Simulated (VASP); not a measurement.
# HfS2 (v_hb.a) in VASP: single point with PBE+D3(BJ)

Aim: the single point of HfS2 (v_hb.a) with PBE+D3(BJ).

Everything below comes from runs of VASP 6.6.1. Logs are shortened: lines on timing, memory, paths and dates and some standing lists are left out, and cuts for length are marked.

## 1. The cell of the first run

The cell holds a slab with vacuum, 3 atoms: a = 3.571 Å, b = 3.571 Å, c = 22.480 Å, α = 90.00°, β = 90.00°, γ = 120.00°.

## 2. Single point, PBE+D3(BJ)

INCAR reads:

```
SYSTEM = HfS2
ALGO = Normal
DIPOL = 0.5 0.5 0.400
EDIFF = 1E-6
ENCUT = 400
GGA = PE
GGA_COMPAT = .False.
IDIPOL = 3
ISIF = 2
ISMEAR = 0
IVDW = 12
LASPH = .True.
LCHARG = .True.
LDIPOL = .True.
LELF = .True.
LREAL = .False.
LVACPOTAV = .True.
LVHAR = .True.
LWAVE = .False.
NBANDS = 18
NELM = 120
NELMDL = -8
PREC = Accurate
SIGMA = 0.04
```

KPOINTS reads:

```
k-points
0
Gamma
  12 12 1
  0 0 0
```

POSCAR reads:

```
HfS2
1.0
    3.5708954738      0.0000000000      0.0000000000
   -1.7854477369      3.0924861946      0.0000000000
    0.0000000000      0.0000000000     22.4800000000
S Hf
2 1
Direct
    0.3333333333      0.6666666667      0.3347265789
    0.6666666667      0.3333333333      0.4660720335
    0.0000000000      0.0000000000      0.4003727545
```

Potentials or basis: VASP PAW PBE potentials, release 64 (S, Hf_pv).

Started as:

```bash
cat potpaw_PBE.64/S/POTCAR potpaw_PBE.64/Hf_pv/POTCAR > POTCAR
mpirun -np 1 vasp_std > vasp.out
```

OUTCAR:

```text
SYSTEM = HfS2
   EDIFF = 1E-6
   ENCUT = 400
   GGA = PE
   ISIF = 2
   ISMEAR = 0
   IVDW = 12
   LASPH = .True.
   LREAL = .False.
   NELM = 120
   NELMDL = -8
   PREC = Accurate
 IVDW          = 12

 ion  position               nearest neighbor table
   1  0.333  0.667  0.335-   3 2.54   3 2.54   3 2.54
   2  0.667  0.333  0.466-   3 2.54   3 2.54   3 2.54
   3  0.000  0.000  0.400-   1 2.54   1 2.54   1 2.54   2 2.54   2 2.54   2 2.54

  LATTYP: Found a hexagonal cell.
 ALAT       =     3.5708954738
 C/A-ratio  =     6.2953396886

  Lattice vectors:

 A1 = (   3.5708954738,   0.0000000000,   0.0000000000)
 A2 = (  -1.7854477369,   3.0924861946,   0.0000000000)
 A3 = (   0.0000000000,   0.0000000000,  22.4800000000)

Analysis of symmetry for initial positions (statically):
=====================================================================
 Subroutine PRICEL returns:
 Original cell was already a primitive cell.

 Routine SETGRP: Setting up the symmetry group for a
 hexagonal supercell.

 Subroutine GETGRP returns: Found  6 space group operations
 (whereof  6 operations were pure point group operations)
 out of a pool of 24 trial point group operations.

The static configuration has the point symmetry C_3v.

Analysis of symmetry for dynamics (positions and initial velocities):
=====================================================================
 Subroutine PRICEL returns:
 Original cell was already a primitive cell.

 Routine SETGRP: Setting up the symmetry group for a
 hexagonal supercell.

 Subroutine GETGRP returns: Found  6 space group operations
 (whereof  6 operations were pure point group operations)
 out of a pool of 24 trial point group operations.

The dynamic configuration has the point symmetry C_3v.

 Subroutine INISYM returns: Found  6 space group operations
 (whereof  6 operations are pure point group operations),
 and found     1 'primitive' translations

----------------------------------------------------------------------------------------

                                     Primitive cell

  volume of cell :     248.2454

  direct lattice vectors                    reciprocal lattice vectors
     3.570895474  0.000000000  0.000000000     0.280041801  0.161682209  0.000000000
    -1.785447737  3.092486195  0.000000000     0.000000000  0.323364418  0.000000000
     0.000000000  0.000000000 22.480000000     0.000000000  0.000000000  0.044483986

  length of vectors
     3.570895474  3.570895474 22.480000000     0.323364418  0.323364418  0.044483986

  position of ions in fractional coordinates (direct lattice)
     0.333333333  0.666666667  0.334726579
     0.666666667  0.333333333  0.466072033
     0.000000000  0.000000000  0.400372754

  ion indices of the primitive-cell ions
   primitive index   ion index
                 1           1
                 2           2
                 3           3

----------------------------------------------------------------------------------------

 KPOINTS: k-points

Automatic generation of k-mesh.
 Grid dimensions read from file:
 generate k-points for:   12   12    1

 Generating k-lattice:

  Cartesian coordinates                     Fractional coordinates (reciprocal lattice)
     0.023336817  0.013473517  0.000000000     0.083333333  0.000000000  0.000000000
     0.000000000  0.026947035  0.000000000     0.000000000  0.083333333  0.000000000
     0.000000000  0.000000000  0.044483986     0.000000000  0.000000000  1.000000000

  Length of vectors
     0.026947035  0.026947035  0.044483986

  Shift w.r.t. Gamma in fractional coordinates (k-lattice)
     0.000000000  0.000000000  0.000000000

 Subroutine IBZKPT returns following result:
 ===========================================

 Found     19 irreducible k-points:

 Following reciprocal coordinates:
            Coordinates               Weight
  0.000000  0.000000  0.000000      1.000000
  0.083333 -0.000000  0.000000      6.000000
  0.166667  0.000000  0.000000      6.000000
  0.250000  0.000000  0.000000      6.000000
  0.333333  0.000000  0.000000      6.000000
  0.416667  0.000000  0.000000      6.000000
[... 11 lines left out ...]
  0.333333  0.250000  0.000000     12.000000
  0.333333  0.333333  0.000000      2.000000
   k-points           NKPTS =     19   k-points in BZ     NKDIM =     19   number of bands    NBANDS=     18
   number of dos      NEDOS =    301   number of ions     NIONS =      3
   total plane-waves  NPLWV =  86400
   dimension x,y,z NGX =    24 NGY =   24 NGZ =  150
   dimension x,y,z NGXF=    48 NGYF=   48 NGZF=  300
   ions per type =               2   1
   NGX,Y,Z   is equivalent  to a cutoff of  11.17, 11.17, 11.09 a.u.
   NGXF,Y,Z  is equivalent  to a cutoff of  22.35, 22.35, 22.19 a.u.
 SYSTEM =  HfS2
   PREC   = accura    normal or accurate (medium, high low for compatibility)
   ISTART =      0    job   : 0-new  1-cont  2-samecut
   ICHARG =      2    charge: 1-file 2-atom 10-const
   ISPIN  =      1    spin polarized calculation?
   LNONCOLLINEAR =      F non collinear calculations
   LSORBIT =      F    spin-orbit coupling
   LASPH  =      T    aspherical Exc in radial PAW
   ENCUT  =  400.0 eV  29.40 Ry    5.42 a.u.   5.82  5.82 36.66*2*pi/ulx,y,z
   NELM   =    120;   NELMIN=  2; NELMDL= -8     # of ELM steps
   EDIFF  = 0.1E-05   stopping-criterion for ELM
   LREAL  =      F    real-space projection
   EDIFFG = 0.1E-04   stopping-criterion for IOM
   NSW    =      0    number of steps for IOM
   IBRION =     -1    ionic relax: 0-MD 1-quasi-New 2-CG
   NFREE  =      0    steps in history (QN), initial steepest desc. (CG)
   ISIF   =      2    stress and relaxation
   ISYM   =      2    0-nonsym 1-usesym 2-fastsym
   POTIM  = 0.5000    time-step for ionic-motion
   TEBEG  =    0.0;   TEEND  =   0.0 temperature during run
   PSTRESS=    0.0 pullay stress
   NELECT =      22.0000    total number of electrons
   NUPDOWN=      -1.0000    fix difference up-down
   EMIN   =  10.00;   EMAX   =-10.00  energy-range for DOS
   EFERMI =   0.00;   METHOD = LEGACY
   ISMEAR =     0;   SIGMA  =   0.04  broadening in eV -4-tet -1-fermi 0-gaus
   EFERMI_NEDOS =   21; number of points for ismear=-14 and -15
   IALGO  =     38    algorithm
   IMIX   =      4    mixing-type and parameters
     AMIX     =   0.40;   BMIX     =  1.00
     AMIX_MAG =   1.60;   BMIX_MAG =  1.00
  volume/ion in A,a.u.               =      82.75       558.41
  Fermi-wavevector in a.u.,A,eV,Ry     =   0.729886  1.379285  7.248290  0.532734
  Thomas-Fermi vector in A             =   1.821720
   LORBIT       =      0    0 simple, 1 ext, 2 COOP (PROOUT), +10 PAW based schemes
   GGA     = PE    functional components
   LHFCALC =     F    Hartree Fock is set to
   AEXX    =    0.0000 exact exchange contribution
   IVDW    =    12    specifies the selected vdW correction
   LEPSILON=     F    determine dielectric tensor
   LRPA    =     F    only Hartree local field effects (RPA)
 non-spin polarized calculation
 Gauss-broadening in eV      SIGMA  =   0.04
  energy-cutoff  :      400.00
  volume of cell :      248.25
 maximum number of plane-waves:      4548
 NGX is ok and might be reduce to    24
   NGX = 11   NGY = 11   NGZ = 73

 dipolmoment           0.000000      0.000000     -0.000000 electrons x Angstroem

 number of electron      21.9999999 magnetization

 dipolmoment           0.000000      0.000000      0.000243 electrons x Angstroem

 Free energy of the ion-electron system (eV)
  ---------------------------------------------------
  ext. energy  EPLUGINS =         0.00000000
  ---------------------------------------------------
  free energy    TOTEN  =       -22.89352427 eV

  energy without entropy =      -22.89352427  energy(sigma->0) =      -22.89352427

 E-fermi :  -3.4813     XC(G=0):  -3.0198

 val. band max:       -3.6815475161   @ k =   0.0000   0.0000   0.0000
 cond. band min:      -2.6257434921   @ k =   0.5000   0.0000   0.0000
 fundamental gap:      1.0558040240
 Fermi energy:        -3.4812935381

 k-point     1 :       0.0000    0.0000    0.0000
  band No.  band energies     occupation
      1     -34.3287      2.00000
      2     -34.2112      2.00000
      3     -34.2112      2.00000
      4     -16.6826      2.00000
      5     -15.2962      2.00000
      6      -7.9995      2.00000
[... 10 lines left out ...]
     17       1.9628      0.00000
     18       2.1905      0.00000

 k-point     2 :       0.0833   -0.0000    0.0000
  band No.  band energies     occupation
      1     -34.3257      2.00000
      2     -34.2267      2.00000
      3     -34.2146      2.00000
      4     -16.5978      2.00000
      5     -15.2980      2.00000
      6      -7.9030      2.00000
[... 10 lines left out ...]
     17       1.9276      0.00000
     18       2.3582      0.00000

 k-point     3 :       0.1667    0.0000    0.0000
  band No.  band energies     occupation
      1     -34.3175      2.00000
      2     -34.2687      2.00000
      3     -34.2241      2.00000
      4     -16.3592      2.00000
      5     -15.3020      2.00000
      6      -7.6415      2.00000
[... 10 lines left out ...]
     17       2.4273      0.00000
     18       2.7750      0.00000

 k-point     4 :       0.2500    0.0000    0.0000
  band No.  band energies     occupation
      1     -34.3262      2.00000
      2     -34.3054      2.00000
      3     -34.2370      2.00000
      4     -16.0190      2.00000
      5     -15.2983      2.00000
      6      -7.4375      2.00000
[... 10 lines left out ...]
     17       3.0467      0.00000
     18       3.3219      0.00000

 k-point     5 :       0.3333    0.0000    0.0000
  band No.  band energies     occupation
      1     -34.3819      2.00000
      2     -34.2943      2.00000
      3     -34.2499      2.00000
      4     -15.6919      2.00000
      5     -15.2441      2.00000
      6      -7.8267      2.00000
[... 10 lines left out ...]
     17       3.0620      0.00000
     18       3.8252      0.00000

 k-point     6 :       0.4167    0.0000    0.0000
  band No.  band energies     occupation
      1     -34.4224      2.00000
      2     -34.2860      2.00000
      3     -34.2593      2.00000
      4     -15.5427      2.00000
      5     -15.0793      2.00000
      6      -8.3765      2.00000
[... 10 lines left out ...]
     17       3.0687      0.00000
     18       3.1214      0.00000

 k-point     7 :       0.5000    0.0000    0.0000
  band No.  band energies     occupation
      1     -34.4371      2.00000
      2     -34.2829      2.00000
      3     -34.2627      2.00000
      4     -15.5178      2.00000
      5     -14.9793      2.00000
      6      -8.6006      2.00000
[... 10 lines left out ...]
     17       2.6200      0.00000
     18       3.8572      0.00000

 k-point     8 :       0.0833    0.0833    0.0000
  band No.  band energies     occupation
      1     -34.3200      2.00000
      2     -34.2547      2.00000
      3     -34.2219      2.00000
      4     -16.4357      2.00000
      5     -15.3012      2.00000
      6      -7.7206      2.00000
[... 10 lines left out ...]
     17       2.3028      0.00000
     18       2.6484      0.00000
[... 124 lines left out ...]
     17       3.8588      0.00000
     18       4.1799      0.00000

 k-point    15 :       0.3333    0.1667    0.0000
  band No.  band energies     occupation
      1     -34.4080      2.00000
      2     -34.2932      2.00000
      3     -34.2826      2.00000
      4     -15.3926      2.00000
      5     -15.1250      2.00000
      6      -8.0844      2.00000
[... 10 lines left out ...]
     17       3.5906      0.00000
     18       4.0571      0.00000

 k-point    16 :       0.4167    0.1667    0.0000
  band No.  band energies     occupation
      1     -34.4176      2.00000
      2     -34.2988      2.00000
      3     -34.2805      2.00000
      4     -15.3797      2.00000
      5     -15.0302      2.00000
      6      -8.2618      2.00000
[... 10 lines left out ...]
     17       3.6975      0.00000
     18       4.0234      0.00000

 k-point    17 :       0.2500    0.2500    0.0000
  band No.  band energies     occupation
      1     -34.3939      2.00000
      2     -34.3074      2.00000
      3     -34.2827      2.00000
      4     -15.2652      2.00000
      5     -15.2592      2.00000
      6      -7.7851      2.00000
[... 10 lines left out ...]
     17       4.1473      0.00000
     18       4.4472      0.00000

 k-point    18 :       0.3333    0.2500    0.0000
  band No.  band energies     occupation
      1     -34.3957      2.00000
      2     -34.3303      2.00000
      3     -34.2790      2.00000
      4     -15.2526      2.00000
      5     -15.1074      2.00000
      6      -7.8693      2.00000
[... 10 lines left out ...]
     17       4.1520      0.00000
     18       4.6200      0.00000

 k-point    19 :       0.3333    0.3333    0.0000
  band No.  band energies     occupation
      1     -34.3677      2.00000
      2     -34.3676      2.00000
      3     -34.2776      2.00000
      4     -15.1534      2.00000
      5     -15.1487      2.00000
      6      -7.5215      2.00000
[... 10 lines left out ...]
     17       4.2051      0.00000
     18       5.4823      0.00000

------------------------ aborting loop because EDIFF is reached ----------------------------------------

 Edisp (eV)   -0.70284

 E8    (eV) :    -0.3227

  FORCE on cell =-STRESS in cart. coord.  units (eV):
  Direction    XX          YY          ZZ          XY          YZ          ZX
  --------------------------------------------------------------------------------------
  -------------------------------------------------------------------------------------
  Total       0.67484     0.67484    -0.21208     0.00000    -0.00000    -0.00000
  in kB       4.35544     4.35544    -1.36878     0.00000    -0.00000    -0.00000
  external pressure =        2.45 kB  Pullay stress =        0.00 kB

 VOLUME and BASIS-vectors are now :
 -----------------------------------------------------------------------------
  energy-cutoff  :      400.00
  volume of cell :      248.25
      direct lattice vectors                 reciprocal lattice vectors
     3.570895474  0.000000000  0.000000000     0.280041801  0.161682209  0.000000000
    -1.785447737  3.092486195  0.000000000     0.000000000  0.323364418  0.000000000
     0.000000000  0.000000000 22.480000000     0.000000000  0.000000000  0.044483986

 POSITION                                       TOTAL-FORCE (eV/Angst)
 -----------------------------------------------------------------------------------
     -0.00000      2.06166      7.52465        -0.000000     -0.000000      0.056316
      1.78545      1.03083     10.47730         0.000000      0.000000     -0.067548
      0.00000      0.00000      9.00038        -0.000000      0.000000      0.011232
 -----------------------------------------------------------------------------------
    total drift:                                0.000000     -0.000000      0.000227

  FREE ENERGIE OF THE ION-ELECTRON SYSTEM (eV)
  ---------------------------------------------------
  free  energy   TOTEN  =       -23.5963644139 eV

  energy  without entropy=      -23.5963644139  energy(sigma->0) =      -23.59636441

 vacuum level on the upper side and lower side of the slab         2.556         2.552
```

It took 67 s on 1 thread of Intel Xeon Platinum 8375C at 2.90GHz (Ice Lake), shared host; peak memory 0.28 GiB.

Results:

```
Free energy                : -23.5964 eV
Largest force              : 0.068 eV/Å
Band gap on the k mesh     : 1.06 eV, indirect (least direct gap 2.05 eV)
Dispersion energy per atom : -0.234 eV
```

Forces in eV/Å, atoms in the order of the input:
```
S    0.000  0.000  0.056
S    0.000  0.000 -0.068
Hf   0.000  0.000  0.011
```

Levels at points of the mesh, in eV from the valence-band top:
| k point | band 9 | band 10 | band 11 | band 12 | band 13 | band 14 |
| --- | --- | --- | --- | --- | --- | --- |
| (0.00, 0.00, 0.00) | -1.09 | 0.00 | 0.00 | 2.05 | 2.05 | 2.64 |
| (0.50, 0.00, 0.00) | -2.46 | -1.44 | -1.04 | 1.06 | 4.28 | 4.45 |

Caveat: spin-orbit coupling is left out, which moves the levels of the heavy elements.
